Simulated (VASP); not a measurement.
# C (C2/c) in VASP: relaxation of the atoms with PBE

Aim: the relaxation of the atoms of C with PBE.

Program: VASP 6.6.1. These are calculated values, not measurements. Logs are shortened: lines on timing, memory, paths and dates and some standing lists are left out, and cuts for length are marked.

## (1) The cell of the first run

The structure is monoclinic, space group C2/c (No. 15). Conventional cell: a = 2.467 Å, b = 4.272 Å, c = 8.466 Å, α = 90.00°, β = 90.86°, γ = 90.00°. C (site symmetry 2) has 3 C at 1.42 Å within 1.9 Å. Within 1.9 Å of C (site symmetry 2) lie 3 C at 1.42 Å.

## (2) Relaxation of the atoms, PBE (shear of c along a, cell held: +1.5 %)

Contents of INCAR:

```
SYSTEM = C
  PREC = Accurate
  ENCUT = 520
  EDIFF = 1E-6
  ISMEAR = 0
  SIGMA = 0.1
  LREAL = .FALSE.
  LASPH = .TRUE.
  NELM = 80
  ALGO = Normal
  ISIF = 2
  LWAVE = .FALSE.
  LCHARG = .FALSE.
  GGA = PE
  IBRION = 2
  NSW = 60
  EDIFFG = -0.008
  KPAR = 4
```

Contents of KPOINTS:

```
regular mesh
0
G
  24 24 6
  0 0 0
```

Contents of POSCAR:

```
C
1.0
    2.4665327983      0.0000000000      0.0000000000
   -1.2332663992      2.1360800626      0.0000000000
    0.1269817204      0.0000000000      8.4654480266
C
4
Direct
    0.0000000000      0.0000000000      0.2500000000
    0.0000000000      0.0000000000      0.7500000000
    0.3333333333      0.6666666667      0.2500000000
    0.6666666667      0.3333333333      0.7500000000
```

Potentials or basis: VASP PAW PBE potentials, release 64 (C).

Launch:

```sh
> cat potpaw_PBE.64/C/POTCAR > POTCAR
> mpirun -np 4 vasp_std > vasp.out
```

OUTCAR:

```text
SYSTEM = C
   PREC = Accurate
   ENCUT = 520
   EDIFF = 1E-6
   ISMEAR = 0
   LREAL = .FALSE.
   LASPH = .TRUE.
   NELM = 80
   ISIF = 2
   GGA = PE
   IBRION = 2
   NSW = 60
   EDIFFG = -0.008

 ion  position               nearest neighbor table
   1  0.000  0.000  0.250-   3 1.42   3 1.42   3 1.42
   2  0.000  0.000  0.750-   4 1.42   4 1.42   4 1.42
   3  0.333  0.667  0.250-   1 1.42   1 1.42   1 1.42
   4  0.667  0.333  0.750-   2 1.42   2 1.42   2 1.42

  LATTYP: Found a base centered monoclinic cell.
 ALAT       =     2.4665327983
 B/A-ratio  =     1.7320508076
 C/A-ratio  =     3.4325107462
 COS(beta)  =    -0.0149983128

  Lattice vectors:

 A1 = (  -1.2332663992,   2.1360800626,   0.0000000000)
 A2 = (  -1.2332663991,  -2.1360800626,   0.0000000000)
 A3 = (   0.1269817204,   0.0000000000,   8.4654480266)

Analysis of symmetry for initial positions (statically):
=====================================================================
 Subroutine PRICEL returns:
 Original cell was already a primitive cell.

 Routine SETGRP: Setting up the symmetry group for a
 base centered monoclinic supercell.

 Subroutine GETGRP returns: Found  4 space group operations
 (whereof  2 operations were pure point group operations)
 out of a pool of  4 trial point group operations.

The static configuration has the point symmetry S_2 .
 The point group associated with its full space group is C_2h.

Analysis of symmetry for dynamics (positions and initial velocities):
=====================================================================
 Subroutine PRICEL returns:
 Original cell was already a primitive cell.

 Routine SETGRP: Setting up the symmetry group for a
 base centered monoclinic supercell.

 Subroutine GETGRP returns: Found  4 space group operations
 (whereof  2 operations were pure point group operations)
 out of a pool of  4 trial point group operations.

The dynamic configuration has the point symmetry S_2 .
 The point group associated with its full space group is C_2h.

 Subroutine INISYM returns: Found  4 space group operations
 (whereof  2 operations are pure point group operations),
 and found     1 'primitive' translations

----------------------------------------------------------------------------------------

                                     Primitive cell

  volume of cell :      44.6020

  direct lattice vectors                    reciprocal lattice vectors
     2.466532798  0.000000000  0.000000000     0.405427408  0.234073623 -0.006081411
[... 106 lines left out ...]
   EFERMI_NEDOS =   21; number of points for ismear=-14 and -15
   IALGO  =     38    algorithm
   IMIX   =      4    mixing-type and parameters
     AMIX     =   0.40;   BMIX     =  1.00
     AMIX_MAG =   1.60;   BMIX_MAG =  1.00
  volume/ion in A,a.u.               =      11.15        75.25
  Fermi-wavevector in a.u.,A,eV,Ry     =   1.163224  2.198175 18.409909  1.353090
  Thomas-Fermi vector in A             =   2.299776
   LORBIT       =      0    0 simple, 1 ext, 2 COOP (PROOUT), +10 PAW based schemes
   GGA     = PE    functional components
   LHFCALC =     F    Hartree Fock is set to
   AEXX    =    0.0000 exact exchange contribution
   IVDW    =     0    specifies the selected vdW correction
   LEPSILON=     F    determine dielectric tensor
   LRPA    =     F    only Hartree local field effects (RPA)
 conjugate gradient relaxation of ions
 non-spin polarized calculation
 Gauss-broadening in eV      SIGMA  =   0.10
  energy-cutoff  :      520.00
  volume of cell :       44.60
 maximum number of plane-waves:      1222
   NGX =  9   NGY =  9   NGZ = 31

 number of electron      15.9999993 magnetization

 Free energy of the ion-electron system (eV)
  ---------------------------------------------------
  ext. energy  EPLUGINS =         0.00000000
  ---------------------------------------------------
  free energy    TOTEN  =       -36.90615283 eV

  energy without entropy =      -36.90557778  energy(sigma->0) =      -36.90586530

 E-fermi :   2.8431     XC(G=0):  -8.7674

 val. band max:        2.8425095397   @ k =   0.3333   0.3333   0.0000
 cond. band min:       2.8461284126   @ k =  -0.3333  -0.3333   0.1667
 fundamental gap:      0.0036188729
 Fermi energy:         2.8430891291

 k-point     1 :       0.0000    0.0000    0.0000
  band No.  band energies     occupation
      1     -16.6904      2.00000
      2     -16.6518      2.00000
      3      -5.0145      2.00000
      4      -4.5082      2.00000
      5      -0.2007      2.00000
      6      -0.2006      2.00000
      7      -0.1995      2.00000
      8      -0.1995      2.00000
      9       5.9488      0.00000
     10       9.3224      0.00000
     11      11.1449      0.00000
     12      11.1497      0.00000
[... 331 lines left out ...]
 k-point    24 :       0.4167    0.0417    0.0000
  band No.  band energies     occupation
      1     -12.2978      2.00000
      2     -12.2727      2.00000
      3      -9.3576      2.00000
      4      -9.3393      2.00000
      5      -3.6223      2.00000
      6      -3.6177      2.00000
      7      -0.1436      2.00000
      8       0.1436      2.00000
      9       5.0638      0.00000
     10       5.3017      0.00000
     11      10.4089      0.00000
     12      10.4630      0.00000

 [... further k-points ...]

------------------------ aborting loop because EDIFF is reached ----------------------------------------

  FORCE on cell =-STRESS in cart. coord.  units (eV):
  Direction    XX          YY          ZZ          XY          YZ          ZX
  --------------------------------------------------------------------------------------
  -------------------------------------------------------------------------------------
  Total        0.1503698      0.1503594     -0.0005397     -0.0000000      0.0000000     -0.0006306
  in kB        5.4015321      5.4011572     -0.0193877     -0.0000000      0.0000000     -0.0226529
  external PRESSURE =       3.5944338 kB  Pullay stress =       0.0000000 kB

 VOLUME and BASIS-vectors are now :
 -----------------------------------------------------------------------------
  energy-cutoff  :      520.00
  volume of cell :       44.60
      direct lattice vectors                 reciprocal lattice vectors
     2.466532798  0.000000000  0.000000000     0.405427408  0.234073623 -0.006081411
    -1.233266399  2.136080063  0.000000000     0.000000000  0.468147247  0.000000000
     0.126981720  0.000000000  8.465448027     0.000000000  0.000000000  0.118127239

 POSITION                                       TOTAL-FORCE (eV/Angst)
 -----------------------------------------------------------------------------------
      0.03175      0.00000      2.11636         0.000000     -0.000008     -0.000000
      0.09524      0.00000      6.34909        -0.000000      0.000008      0.000000
      0.03175      1.42405      2.11636         0.000000     -0.000008      0.000000
      1.32850      0.71203      6.34909        -0.000000      0.000008     -0.000000
 -----------------------------------------------------------------------------------
    total drift:                                0.000000      0.000000      0.000000

  FREE ENERGIE OF THE ION-ELECTRON SYSTEM (eV)
  ---------------------------------------------------
  free  energy   TOTEN  =       -36.9061528300 eV

  energy  without entropy=      -36.9055777770  energy(sigma->0) =      -36.90586530

 reached required accuracy - stopping structural energy minimisation
```

OSZICAR:

```text
N       E                     dE             d eps       ncg     rms          rms(c)
DAV:   1     0.636073810269E+02    0.63607E+02   -0.80250E+03 22056   0.120E+03
DAV:   2    -0.340440166153E+02   -0.97651E+02   -0.88475E+02 31460   0.235E+02
DAV:   3    -0.393131380348E+02   -0.52691E+01   -0.52080E+01 27448   0.565E+01
DAV:   4    -0.393950587518E+02   -0.81921E-01   -0.81790E-01 27588   0.812E+00
DAV:   5    -0.393970554560E+02   -0.19967E-02   -0.19955E-02 27492   0.125E+00    0.891E+00
DAV:   6    -0.375380780759E+02    0.18590E+01   -0.17614E+00 26208   0.920E+00    0.523E+00
DAV:   7    -0.368931183002E+02    0.64496E+00   -0.21811E+00 25752   0.102E+01    0.140E+00
DAV:   8    -0.369057980316E+02   -0.12680E-01   -0.67395E-02 24728   0.185E+00    0.134E-01
DAV:   9    -0.369057215790E+02    0.76453E-04   -0.15202E-03 27344   0.316E-01    0.828E-02
DAV:  10    -0.369061517019E+02   -0.43012E-03   -0.72558E-04 25108   0.224E-01    0.393E-02
DAV:  11    -0.369061507440E+02    0.95789E-06   -0.13339E-05 29776   0.292E-02    0.704E-03
DAV:  12    -0.369061530147E+02   -0.22707E-05   -0.17107E-06 26496   0.139E-02    0.358E-03
DAV:  13    -0.369061528300E+02    0.18469E-06   -0.22844E-07 19504   0.412E-03
   1 F= -.36906153E+02 E0= -.36905865E+02  d E =-.369062E+02
```

It took 1.9 min on 4 MPI ranks of Intel Xeon Platinum 8488C (Sapphire Rapids), shared host; peak memory 0.44 GiB.

Results:

```yaml
Free_energy: -36.9062 eV
Pressure_after_relaxing: 0.4 GPa
Band_gap_on_the_k_mesh: zero (filled and empty bands touch)
```

Final structure:
```
C
1.0
     2.46653    0.00000    0.00000
    -1.23327    2.13608    0.00000
     0.12698    0.00000    8.46545
C
4
Direct
  0.00000 0.00000 0.25000
  0.00000 0.00000 0.75000
  0.33333 0.66667 0.25000
  0.66667 0.33333 0.75000
```

Caveat: the cell differs from its parent crystal (shear of c along a, cell held: +1.5 %); this functional lacks dispersion, which binds layers or chains, so the pressure and a relaxed spacing across them are unreliable.
